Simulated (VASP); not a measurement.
# Ge (P6_3/mmc) in VASP: single point with PBEsol

Aim: the single point of Ge with PBEsol.

Everything below comes from runs of VASP 6.6.1. Logs are shortened: lines on timing, memory, paths and dates and some standing lists are left out, and cuts for length are marked.

### 1 The cell of the first run

The structure is hexagonal, space group P6_3/mmc (No. 194). Conventional cell: a = 3.997 Å, b = 3.997 Å, c = 6.596 Å, α = 90.00°, β = 90.00°, γ = 120.00°. Within 3.2 Å of Ge (site symmetry 3m) lie 4 Ge at 2.45 to 2.47 Å.

This isn't the form of Ge at room conditions, which is diamond.

### 2 Single point, PBEsol

Input file INCAR:

```
PREC = Accurate
ENCUT = 520
EDIFF = 1E-6
ISMEAR = 0
SIGMA = 0.15
LREAL = False
LASPH = True
NELM = 100
ALGO = Fast
ISIF = 2
LWAVE = False
LCHARG = False
GGA = PS
NBANDS = 66
```

Input file KPOINTS:

```
Automatic mesh
0
Gamma
  10 6 6
```

Input file POSCAR:

```
Ge
1.0
   -3.9969482473      0.0000000000      0.0000000000
    0.0000000000      0.0000000000     -6.5963325278
    0.0000000000     -6.9229174395      0.0000000000
Ge
8
Direct
    0.0000000000      0.9370884642      0.3333333333
    0.5000000000      0.9370884642      0.8333333333
    0.5000000000      0.4370884642      0.1666666667
    1.0000000000      0.4370884642      0.6666666667
    0.0000000000      0.5629115358      0.3333333333
    0.5000000000      0.5629115358      0.8333333333
    0.5000000000      0.0629115358      0.1666666667
    1.0000000000      0.0629115358      0.6666666667
```

Potentials or basis: VASP PAW PBE potentials, release 64 (Ge_d).

Started as:

```console
$ cat potpaw_PBE.64/Ge_d/POTCAR > POTCAR
$ mpirun -np 1 vasp_std > vasp.out
```

OUTCAR:

```text
PREC = Accurate
   ENCUT = 520
   EDIFF = 1E-6
   ISMEAR = 0
   LREAL = False
   LASPH = True
   NELM = 100
   ISIF = 2
   GGA = PS

 ion  position               nearest neighbor table
   1  0.000  0.937  0.333-   7 2.45   7 2.45   8 2.45   5 2.47
   2  0.500  0.937  0.833-   8 2.45   8 2.45   7 2.45   6 2.47
   3  0.500  0.437  0.167-   5 2.45   5 2.45   6 2.45   7 2.47
   4  0.000  0.437  0.667-   6 2.45   6 2.45   5 2.45   8 2.47
   5  0.000  0.563  0.333-   3 2.45   3 2.45   4 2.45   1 2.47
   6  0.500  0.563  0.833-   4 2.45   4 2.45   3 2.45   2 2.47
   7  0.500  0.063  0.167-   1 2.45   1 2.45   2 2.45   3 2.47
   8  0.000  0.063  0.667-   2 2.45   2 2.45   1 2.45   4 2.47

  LATTYP: Found a simple orthorhombic cell.
 ALAT       =     3.9969482473
 B/A-ratio  =     1.6503422410
 C/A-ratio  =     1.7320508076

  Lattice vectors:

 A1 = (  -3.9969482473,   0.0000000000,   0.0000000000)
 A2 = (   0.0000000000,   0.0000000000,  -6.5963325278)
 A3 = (   0.0000000000,  -6.9229174395,   0.0000000000)

Analysis of symmetry for initial positions (statically):
=====================================================================
 Subroutine PRICEL returns following result:

  LATTYP: Found a hexagonal cell.
 ALAT       =     3.9969482473
 C/A-ratio  =     1.6503422411

  Lattice vectors:

 A1 = (  -1.9984741237,  -3.4614587197,   0.0000000000)
 A2 = (  -1.9984741237,   3.4614587198,   0.0000000000)
 A3 = (   0.0000000000,   0.0000000000,  -6.5963325278)

   2 primitive cells build up your supercell.

 Routine SETGRP: Setting up the symmetry group for a
 simple orthorhombic supercell.

 Subroutine GETGRP returns: Found  8 space group operations
 (whereof  4 operations were pure point group operations)
 out of a pool of  8 trial point group operations.

The static configuration has the point symmetry C_2h.
 The point group associated with its full space group is D_2h.

Analysis of symmetry for dynamics (positions and initial velocities):
=====================================================================
 Subroutine PRICEL returns following result:

  LATTYP: Found a hexagonal cell.
 ALAT       =     3.9969482473
 C/A-ratio  =     1.6503422411

  Lattice vectors:

 A1 = (  -1.9984741237,  -3.4614587197,   0.0000000000)
 A2 = (  -1.9984741237,   3.4614587198,   0.0000000000)
 A3 = (   0.0000000000,   0.0000000000,  -6.5963325278)

   2 primitive cells build up your supercell.

 Routine SETGRP: Setting up the symmetry group for a
 simple orthorhombic supercell.

 Subroutine GETGRP returns: Found  8 space group operations
 (whereof  4 operations were pure point group operations)
 out of a pool of  8 trial point group operations.

The dynamic configuration has the point symmetry C_2h.
 The point group associated with its full space group is D_2h.

 Subroutine INISYM returns: Found  8 space group operations
 (whereof  4 operations are pure point group operations),
 and found     2 'primitive' translations

----------------------------------------------------------------------------------------

                                     Primitive cell

  volume of cell :      91.2621

  direct lattice vectors                    reciprocal lattice vectors
    -1.998474124 -3.461458720  0.000000000    -0.250190880 -0.144447772  0.000000000
    -1.998474124  3.461458720  0.000000000    -0.250190880  0.144447772  0.000000000
     0.000000000  0.000000000 -6.596332528     0.000000000  0.000000000 -0.151599392

  length of vectors
     3.996948247  3.996948247  6.596332528     0.288895544  0.288895544  0.151599392

  position of ions in fractional coordinates (direct lattice)
     0.333333333  0.666666667  0.937088464
     0.666666667  0.333333333  0.437088464
     0.333333333  0.666666667  0.562911536
     0.666666667  0.333333333  0.062911536

  ion indices of the primitive-cell ions
   primitive index   ion index
                 1           1
                 2           4
                 3           5
                 4           8

----------------------------------------------------------------------------------------

 KPOINTS: Automatic mesh

Automatic generation of k-mesh.
 Grid dimensions read from file:
 generate k-points for:   10    6    6

 Generating k-lattice:

  Cartesian coordinates                     Fractional coordinates (reciprocal lattice)
    -0.025019088  0.000000000  0.000000000     0.100000000  0.000000000  0.000000000
     0.000000000  0.000000000 -0.025266565     0.000000000  0.166666667  0.000000000
     0.000000000 -0.024074629  0.000000000     0.000000000  0.000000000  0.166666667

  Length of vectors
     0.025019088  0.025266565  0.024074629

  Shift w.r.t. Gamma in fractional coordinates (k-lattice)
     0.000000000  0.000000000  0.000000000

 Subroutine IBZKPT returns following result:
 ===========================================

 Found     96 irreducible k-points:

 Following reciprocal coordinates:
            Coordinates               Weight
  0.000000  0.000000  0.000000      1.000000
  0.100000  0.000000  0.000000      2.000000
  0.200000  0.000000  0.000000      2.000000
  0.300000  0.000000  0.000000      2.000000
  0.400000  0.000000  0.000000      2.000000
  0.500000  0.000000  0.000000      1.000000
[... 16 lines left out ...]
  0.400000  0.500000  0.000000      2.000000
  0.500000  0.500000  0.000000      1.000000
 [... further k-points ...]
   k-points           NKPTS =     96   k-points in BZ     NKDIM =     96   number of bands    NBANDS=     66
   number of dos      NEDOS =    301   number of ions     NIONS =      8
   total plane-waves  NPLWV =  81000
   dimension x,y,z NGX =    30 NGY =   50 NGZ =   54
   dimension x,y,z NGXF=    60 NGYF=  100 NGZF=  108
   ions per type =               8
   NGX,Y,Z   is equivalent  to a cutoff of  12.48, 12.60, 12.97 a.u.
   NGXF,Y,Z  is equivalent  to a cutoff of  24.96, 25.20, 25.93 a.u.
 SYSTEM =  unknown system
   PREC   = accura    normal or accurate (medium, high low for compatibility)
   ISTART =      0    job   : 0-new  1-cont  2-samecut
   ICHARG =      2    charge: 1-file 2-atom 10-const
   ISPIN  =      1    spin polarized calculation?
   LNONCOLLINEAR =      F non collinear calculations
   LSORBIT =      F    spin-orbit coupling
   LASPH  =      T    aspherical Exc in radial PAW
   ENCUT  =  520.0 eV  38.22 Ry    6.18 a.u.   7.43 12.26 12.87*2*pi/ulx,y,z
   NELM   =    100;   NELMIN=  2; NELMDL= -5     # of ELM steps
   EDIFF  = 0.1E-05   stopping-criterion for ELM
   LREAL  =      F    real-space projection
   EDIFFG = 0.1E-04   stopping-criterion for IOM
   NSW    =      0    number of steps for IOM
   IBRION =     -1    ionic relax: 0-MD 1-quasi-New 2-CG
   NFREE  =      0    steps in history (QN), initial steepest desc. (CG)
   ISIF   =      2    stress and relaxation
   ISYM   =      2    0-nonsym 1-usesym 2-fastsym
   POTIM  = 0.5000    time-step for ionic-motion
   TEBEG  =    0.0;   TEEND  =   0.0 temperature during run
   PSTRESS=    0.0 pullay stress
   NELECT =     112.0000    total number of electrons
   NUPDOWN=      -1.0000    fix difference up-down
   EMIN   =  10.00;   EMAX   =-10.00  energy-range for DOS
   EFERMI =   0.00;   METHOD = LEGACY
   ISMEAR =     0;   SIGMA  =   0.15  broadening in eV -4-tet -1-fermi 0-gaus
   EFERMI_NEDOS =   21; number of points for ismear=-14 and -15
   IALGO  =     68    algorithm
   IMIX   =      4    mixing-type and parameters
     AMIX     =   0.40;   BMIX     =  1.00
     AMIX_MAG =   1.60;   BMIX_MAG =  1.00
  volume/ion in A,a.u.               =      22.82       153.97
  Fermi-wavevector in a.u.,A,eV,Ry     =   1.391150  2.628893 26.331349  1.935300
  Thomas-Fermi vector in A             =   2.515017
   LORBIT       =      0    0 simple, 1 ext, 2 COOP (PROOUT), +10 PAW based schemes
   GGA     = PS    functional components
   LHFCALC =     F    Hartree Fock is set to
   AEXX    =    0.0000 exact exchange contribution
   IVDW    =     0    specifies the selected vdW correction
   LEPSILON=     F    determine dielectric tensor
   LRPA    =     F    only Hartree local field effects (RPA)
 non-spin polarized calculation
 RMM-DIIS sequential band-by-band and
 Gauss-broadening in eV      SIGMA  =   0.15
  energy-cutoff  :      520.00
  volume of cell :      182.52
 maximum number of plane-waves:      4956
 NGX is ok and might be reduce to    30

 number of electron     111.9999960 magnetization

 Free energy of the ion-electron system (eV)
  ---------------------------------------------------
  ext. energy  EPLUGINS =         0.00000000
  ---------------------------------------------------
  free energy    TOTEN  =       -39.36913547 eV

  energy without entropy =      -39.36612501  energy(sigma->0) =      -39.36763024

 E-fermi :   4.8661     XC(G=0): -10.0865

 val. band max:        4.8052772183   @ k =   0.0000   0.0000   0.0000
 cond. band min:       4.9593324951   @ k =   0.0000   0.0000   0.0000
 fundamental gap:      0.1540552768
 Fermi energy:         4.8661159166

 k-point     1 :       0.0000    0.0000    0.0000
  band No.  band energies     occupation
      1     -20.0191      2.00000
      2     -20.0145      2.00000
      3     -20.0110      2.00000
      4     -20.0051      2.00000
      5     -20.0051      2.00000
      6     -19.9880      2.00000
[... 58 lines left out ...]
     65       8.5177      0.00000
     66       9.3071      0.00000

 k-point     2 :       0.1000    0.0000    0.0000
  band No.  band energies     occupation
      1     -20.0199      2.00000
      2     -20.0182      2.00000
      3     -20.0116      2.00000
      4     -20.0100      2.00000
      5     -20.0068      2.00000
      6     -19.9948      2.00000
[... 1507 lines left out ...]
     65       9.3849      0.00000
     66       9.6186      0.00000

 k-point    24 :       0.5000    0.5000    0.0000
  band No.  band energies     occupation
      1     -20.0156      2.00000
      2     -20.0156      2.00000
      3     -20.0156      2.00000
      4     -20.0156      2.00000
      5     -19.9975      2.00000
      6     -19.9975      2.00000
[... 58 lines left out ...]
     65       9.5203      0.00000
     66       9.5294      0.00000

 [... further k-points ...]

------------------------ aborting loop because EDIFF is reached ----------------------------------------

  FORCE on cell =-STRESS in cart. coord.  units (eV):
  Direction    XX          YY          ZZ          XY          YZ          ZX
  --------------------------------------------------------------------------------------
  -------------------------------------------------------------------------------------
  Total       -0.1176772     -0.1253780     -0.1906394      0.0000000      0.0000000      0.0000000
  in kB       -1.0329582     -1.1005547     -1.6734129      0.0000000      0.0000000      0.0000000
  external PRESSURE =      -1.2689753 kB  Pullay stress =       0.0000000 kB

 VOLUME and BASIS-vectors are now :
 -----------------------------------------------------------------------------
  energy-cutoff  :      520.00
  volume of cell :      182.52
      direct lattice vectors                 reciprocal lattice vectors
    -3.996948247  0.000000000  0.000000000    -0.250190880  0.000000000  0.000000000
     0.000000000  0.000000000 -6.596332528     0.000000000  0.000000000 -0.151599392
     0.000000000 -6.922917439  0.000000000     0.000000000 -0.144447772  0.000000000

 POSITION                                       TOTAL-FORCE (eV/Angst)
 -----------------------------------------------------------------------------------
      0.00000     -2.30764     -6.18135        -0.000000     -0.000177     -0.005330
     -1.99847     -5.76910     -6.18135         0.000000     -0.000177     -0.005330
     -1.99847     -1.15382     -2.88318        -0.000000      0.000177     -0.005330
      0.00000     -4.61528     -2.88318        -0.000000      0.000177     -0.005330
      0.00000     -2.30764     -3.71315        -0.000000     -0.000177      0.005330
     -1.99847     -5.76910     -3.71315        -0.000000     -0.000177      0.005330
     -1.99847     -1.15382     -0.41499         0.000000      0.000177      0.005330
      0.00000     -4.61528     -0.41499         0.000000      0.000177      0.005330
 -----------------------------------------------------------------------------------
    total drift:                               -0.000000     -0.000000     -0.000000

  FREE ENERGIE OF THE ION-ELECTRON SYSTEM (eV)
  ---------------------------------------------------
  free  energy   TOTEN  =       -39.3691354655 eV

  energy  without entropy=      -39.3661250144  energy(sigma->0) =      -39.36763024
```

It took 23 min on 1 thread of Oxide Virtual Turin-like, shared host; peak memory 0.76 GiB.

What came out:

```
Free energy            : -39.3691 eV
Pressure               : -0.1 GPa
Largest force          : 0.005 eV/Å
Band gap on the k mesh : zero (bands 56 and 57 overlap by 0.01 eV)
```

Forces in eV/Å, atoms in the order of the input:
```
Ge   0.000  0.000 -0.005
Ge   0.000  0.000 -0.005
Ge   0.000  0.000 -0.005
Ge   0.000  0.000 -0.005
Ge   0.000  0.000  0.005
Ge   0.000  0.000  0.005
Ge   0.000  0.000  0.005
Ge   0.000  0.000  0.005
```

Levels at points of the mesh, in eV from the Fermi level:
| k point | band 52 | band 53 | band 54 | band 55 | band 56 | band 57 | band 58 | band 59 | band 60 | band 61 |
| --- | --- | --- | --- | --- | --- | --- | --- | --- | --- | --- |
| (0.00, 0.00, 0.00) | -1.51 | -1.48 | -0.19 | -0.17 | -0.06 | 0.09 | 0.09 | 0.43 | 1.58 | 2.21 |
| (0.50, 0.00, 0.00) | -4.29 | -2.72 | -2.72 | -2.58 | -2.58 | 1.84 | 1.84 | 3.38 | 3.38 | 3.76 |
| (0.00, 0.50, 0.00) | -2.45 | -0.89 | -0.89 | -0.89 | -0.89 | 0.44 | 0.44 | 0.61 | 0.61 | 2.03 |
| (0.50, 0.50, 0.00) | -3.81 | -2.32 | -2.32 | -2.32 | -2.32 | 1.47 | 1.47 | 1.47 | 1.47 | 4.19 |
| (0.00, 0.00, 0.50) | -2.48 | -1.36 | -1.36 | -0.85 | -0.85 | 0.89 | 0.89 | 1.73 | 1.73 | 3.23 |
| (0.50, 0.00, 0.50) | -3.11 | -2.87 | -2.87 | -1.48 | -1.48 | 0.43 | 0.43 | 1.58 | 1.58 | 3.46 |
| (0.00, 0.50, 0.50) | -2.88 | -1.83 | -1.83 | -1.83 | -1.83 | 1.25 | 1.25 | 1.25 | 1.25 | 3.45 |
| (0.50, 0.50, 0.50) | -2.59 | -2.45 | -2.45 | -2.45 | -2.45 | 0.44 | 0.44 | 0.44 | 0.44 | 2.03 |

Caveat: semilocal functionals underestimate gaps, and a narrow one can read as zero; the PAW data sets were made with another functional, which shifts forces and pressure a little.

The gap in the log of VASP goes by the Fermi energy; the results here count the filled bands.